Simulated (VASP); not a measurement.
# RbTl2N (P-3m1) in VASP: single point with PBE

Aim: the single point of RbTl2N with PBE.

All numbers are computed with VASP 6.6.1; they aren't measurements. Logs are shortened: lines on timing, memory, paths and dates and some standing lists are left out, and cuts for length are marked.

## 1. The cell of the first run

Symmetry: P-3m1, No. 164, trigonal system. Conventional cell: a = 3.923 Å, b = 3.923 Å, c = 8.279 Å, α = 90.00°, β = 90.00°, γ = 120.00°. Within 4.8 Å of Rb (site symmetry -3m) lie 6 Tl at 3.67 Å and 6 Rb at 3.92 Å and 2 N at 4.14 Å. Within 3.4 Å of Tl (site symmetry 3m) lie 3 N at 2.59 Å and 3 Tl at 3.37 Å. Within 3.4 Å of N (site symmetry -3m) lie 6 Tl at 2.59 Å.

The cell was generated, and may not be a known phase.

## 2. Single point, PBE

Input file INCAR:

```
SYSTEM = RbTl2N
PREC = Accurate ; ENCUT = 600
EDIFF = 1E-6 ; ISMEAR = 0
SIGMA = 0.15 ; LREAL = .FALSE.
LASPH = .TRUE. ; NELM = 120
ALGO = Normal ; ISIF = 2
LWAVE = .FALSE. ; LCHARG = .TRUE.
GGA = PE ; LELF = .TRUE.
LVHAR = .TRUE. ; NBANDS = 28
GGA_COMPAT = .FALSE.
```

Input file KPOINTS:

```
Automatic mesh
0
G
  3 3 2
  0 0 0
```

Input file POSCAR:

```
RbTl2N
1.0
    3.9232827337     -0.0000000023      0.0000000000
   -1.9616413648      3.3976625147      0.0000000000
    0.0000000000      0.0000000000      8.2790880596
Rb Tl N
1 2 1
Direct
    0.0000000000      0.0000000000      0.5000000000
    0.3333333333      0.6666666667      0.1506679451
    0.6666666667      0.3333333333      0.8493320549
    0.0000000000      0.0000000000      0.0000000000
```

Potentials or basis: VASP PAW PBE potentials, release 64 (Rb_sv, Tl_d, N).

Started as:

```console
cat potpaw_PBE.64/Rb_sv/POTCAR potpaw_PBE.64/Tl_d/POTCAR potpaw_PBE.64/N/POTCAR > POTCAR
mpirun -np 1 vasp_std > vasp.out
```

OUTCAR:

```text
SYSTEM = RbTl2N
   PREC = Accurate
   ENCUT = 600
   EDIFF = 1E-6
   ISMEAR = 0
   LREAL = .FALSE.
   LASPH = .TRUE.
   NELM = 120
   ISIF = 2
   GGA = PE

 ion  position               nearest neighbor table
   1  0.000  0.000  0.500-   2 3.67   3 3.67   2 3.67   3 3.67   3 3.67   2 3.67
   2  0.333  0.667  0.151-   4 2.59   4 2.59   4 2.59   3 3.37   3 3.37   3 3.37   1 3.67   1 3.67
                             1 3.67
   3  0.667  0.333  0.849-   4 2.59   4 2.59   4 2.59   2 3.37   2 3.37   2 3.37   1 3.67   1 3.67
                             1 3.67
   4  0.000  0.000  0.000-   2 2.59   3 2.59   2 2.59   3 2.59   3 2.59   2 2.59

  LATTYP: Found a hexagonal cell.
 ALAT       =     3.9232827337
 C/A-ratio  =     2.1102450732

  Lattice vectors:

 A1 = (   3.9232827337,  -0.0000000023,   0.0000000000)
 A2 = (  -1.9616413648,   3.3976625147,   0.0000000000)
 A3 = (   0.0000000000,   0.0000000000,   8.2790880596)

Analysis of symmetry for initial positions (statically):
=====================================================================
 Subroutine PRICEL returns:
 Original cell was already a primitive cell.

 Routine SETGRP: Setting up the symmetry group for a
 hexagonal supercell.

 Subroutine GETGRP returns: Found 12 space group operations
 (whereof 12 operations were pure point group operations)
 out of a pool of 24 trial point group operations.

The static configuration has the point symmetry D_3d.

Analysis of symmetry for dynamics (positions and initial velocities):
=====================================================================
 Subroutine PRICEL returns:
 Original cell was already a primitive cell.

 Routine SETGRP: Setting up the symmetry group for a
 hexagonal supercell.

 Subroutine GETGRP returns: Found 12 space group operations
 (whereof 12 operations were pure point group operations)
 out of a pool of 24 trial point group operations.

The dynamic configuration has the point symmetry D_3d.

 Subroutine INISYM returns: Found 12 space group operations
 (whereof 12 operations are pure point group operations),
 and found     1 'primitive' translations

----------------------------------------------------------------------------------------

                                     Primitive cell

  volume of cell :     110.3602
[... 71 lines left out ...]
   LASPH  =      T    aspherical Exc in radial PAW
   ENCUT  =  600.0 eV  44.10 Ry    6.64 a.u.   7.84  7.84 16.54*2*pi/ulx,y,z
   NELM   =    120;   NELMIN=  2; NELMDL= -5     # of ELM steps
   EDIFF  = 0.1E-05   stopping-criterion for ELM
   LREAL  =      F    real-space projection
   EDIFFG = 0.1E-04   stopping-criterion for IOM
   NSW    =      0    number of steps for IOM
   IBRION =     -1    ionic relax: 0-MD 1-quasi-New 2-CG
   NFREE  =      0    steps in history (QN), initial steepest desc. (CG)
   ISIF   =      2    stress and relaxation
   ISYM   =      2    0-nonsym 1-usesym 2-fastsym
   POTIM  = 0.5000    time-step for ionic-motion
   TEBEG  =    0.0;   TEEND  =   0.0 temperature during run
   PSTRESS=    0.0 pullay stress
   NELECT =      40.0000    total number of electrons
   NUPDOWN=      -1.0000    fix difference up-down
   EMIN   =  10.00;   EMAX   =-10.00  energy-range for DOS
   EFERMI =   0.00;   METHOD = LEGACY
   ISMEAR =     0;   SIGMA  =   0.15  broadening in eV -4-tet -1-fermi 0-gaus
   EFERMI_NEDOS =   21; number of points for ismear=-14 and -15
   IALGO  =     38    algorithm
   IMIX   =      4    mixing-type and parameters
     AMIX     =   0.40;   BMIX     =  1.00
     AMIX_MAG =   1.60;   BMIX_MAG =  1.00
  volume/ion in A,a.u.               =      27.59       186.19
  Fermi-wavevector in a.u.,A,eV,Ry     =   1.167233  2.205750 18.537009  1.362432
  Thomas-Fermi vector in A             =   2.303735
   LORBIT       =      0    0 simple, 1 ext, 2 COOP (PROOUT), +10 PAW based schemes
   GGA     = PE    functional components
   LHFCALC =     F    Hartree Fock is set to
   AEXX    =    0.0000 exact exchange contribution
   IVDW    =     0    specifies the selected vdW correction
   LEPSILON=     F    determine dielectric tensor
   LRPA    =     F    only Hartree local field effects (RPA)
 non-spin polarized calculation
 Gauss-broadening in eV      SIGMA  =   0.15
  energy-cutoff  :      600.00
  volume of cell :      110.36
 maximum number of plane-waves:      3714
 NGX is ok and might be reduce to    32

 number of electron      40.0000004 magnetization

 Free energy of the ion-electron system (eV)
  ---------------------------------------------------
  ext. energy  EPLUGINS =         0.00000000
  ---------------------------------------------------
  free energy    TOTEN  =       -12.07622989 eV

  energy without entropy =      -12.07622930  energy(sigma->0) =      -12.07622960

 E-fermi :   4.1326     XC(G=0):  -9.0754

 val. band max:        3.6225590050   @ k =   0.3333   0.0000   0.5000
 cond. band min:       4.6004712661   @ k =   0.0000   0.0000   0.0000
 fundamental gap:      0.9779122610
 Fermi energy:         4.1326428761

 k-point     1 :       0.0000    0.0000    0.0000
  band No.  band energies     occupation
      1     -24.4417      2.00000
      2      -9.1321      2.00000
      3      -8.5717      2.00000
      4      -8.2786      2.00000
      5      -8.2786      2.00000
      6      -6.9613      2.00000
[... 175 lines left out ...]
     27       8.8665      0.00000
     28       8.8665      0.00000

------------------------ aborting loop because EDIFF is reached ----------------------------------------

  FORCE on cell =-STRESS in cart. coord.  units (eV):
  Direction    XX          YY          ZZ          XY          YZ          ZX
  --------------------------------------------------------------------------------------
  -------------------------------------------------------------------------------------
  Total       -0.0057542     -0.0057542      0.1663600     -0.0000000     -0.0000000     -0.0000000
  in kB       -0.0835385     -0.0835385      2.4151663     -0.0000000     -0.0000000     -0.0000000
  external PRESSURE =       0.7493631 kB  Pullay stress =       0.0000000 kB

 VOLUME and BASIS-vectors are now :
 -----------------------------------------------------------------------------
  energy-cutoff  :      600.00
  volume of cell :      110.36
      direct lattice vectors                 reciprocal lattice vectors
     3.923282734 -0.000000002  0.000000000     0.254888589  0.147159995  0.000000000
    -1.961641365  3.397662515  0.000000000     0.000000000  0.294319991  0.000000000
     0.000000000  0.000000000  8.279088060     0.000000000  0.000000000  0.120786250

 POSITION                                       TOTAL-FORCE (eV/Angst)
 -----------------------------------------------------------------------------------
      0.00000      0.00000      4.13954         0.000000     -0.000000      0.000000
      0.00000      2.26511      1.24739         0.000000     -0.000000      0.005744
      1.96164      1.13255      7.03169        -0.000000      0.000000     -0.005744
      0.00000      0.00000      0.00000         0.000000     -0.000000      0.000000
 -----------------------------------------------------------------------------------
    total drift:                               -0.000000      0.000000     -0.000000

  FREE ENERGIE OF THE ION-ELECTRON SYSTEM (eV)
  ---------------------------------------------------
  free  energy   TOTEN  =       -12.0762298901 eV

  energy  without entropy=      -12.0762293033  energy(sigma->0) =      -12.07622960
```

OSZICAR:

```text
N       E                     dE             d eps       ncg     rms          rms(c)
DAV:   1     0.231241195812E+03    0.23124E+03   -0.21633E+04   336   0.146E+03
DAV:   2    -0.341205160179E+01   -0.23465E+03   -0.22860E+03   412   0.308E+02
DAV:   3    -0.153018642755E+02   -0.11890E+02   -0.11800E+02   432   0.568E+01
DAV:   4    -0.154857040494E+02   -0.18384E+00   -0.18369E+00   444   0.643E+00
DAV:   5    -0.154893090606E+02   -0.36050E-02   -0.36049E-02   400   0.807E-01    0.109E+01
DAV:   6    -0.132730534115E+02    0.22163E+01   -0.44454E+01   416   0.231E+01    0.967E+00
DAV:   7    -0.121260625823E+02    0.11470E+01   -0.60033E+00   396   0.924E+00    0.429E+00
DAV:   8    -0.120864632753E+02    0.39599E-01   -0.12013E+00   364   0.447E+00    0.137E+00
DAV:   9    -0.120776459393E+02    0.88173E-02   -0.11702E-01   444   0.123E+00    0.834E-01
DAV:  10    -0.120769903418E+02    0.65560E-03   -0.19433E-02   416   0.583E-01    0.265E-01
DAV:  11    -0.120762190285E+02    0.77131E-03   -0.38466E-03   368   0.244E-01    0.560E-02
DAV:  12    -0.120762362327E+02   -0.17204E-04   -0.40623E-04   380   0.970E-02    0.289E-02
DAV:  13    -0.120762272871E+02    0.89456E-05   -0.45856E-05   512   0.267E-02    0.100E-02
DAV:  14    -0.120762302810E+02   -0.29940E-05   -0.77778E-06   372   0.126E-02    0.697E-03
DAV:  15    -0.120762298901E+02    0.39100E-06   -0.19619E-06   352   0.563E-03
   1 F= -.12076230E+02 E0= -.12076230E+02  d E =-.586756E-06
```

stdout:

```text
POSCAR found type information on POSCAR RbTlN
 POSCAR found :  3 types and       4 ions
 scaLAPACK will be used
 LDA part: xc-table for (Slater+PW92), standard interpolation
 POSCAR, INCAR and KPOINTS ok, starting setup
 FFT: planning ... GRIDC
 FFT: planning ... GRID_SOFT
 FFT: planning ... GRID
 WAVECAR not read
 entering main loop
```

It took 28 s on 1 thread of Intel Xeon (Emerald Rapids), shared host; peak memory 0.25 GiB.

What came out:

- Free energy: -12.0762 eV
- Pressure: 0.1 GPa
- Largest force: 0.006 eV/Å
- Band gap on the k mesh: 0.98 eV (least direct gap 1.17 eV)

Forces in eV/Å, atoms in the order of the input:
```
Rb   0.000  0.000  0.000
Tl   0.000  0.000  0.006
Tl   0.000  0.000 -0.006
N    0.000  0.000  0.000
```

Levels at points of the mesh, in eV from the valence-band top:
```csv
k point,band 18,band 19,band 20,band 21,band 22,band 23
"(0.00, 0.00, 0.00)",-0.45,-0.19,-0.19,0.98,2.94,4.78
"(0.00, 0.00, 0.50)",-0.34,-0.20,-0.20,1.49,2.15,5.05
```

Caveat: the k points lie up to 0.62 Å⁻¹ apart; spin-orbit coupling is left out, which moves the levels of the heavy elements.
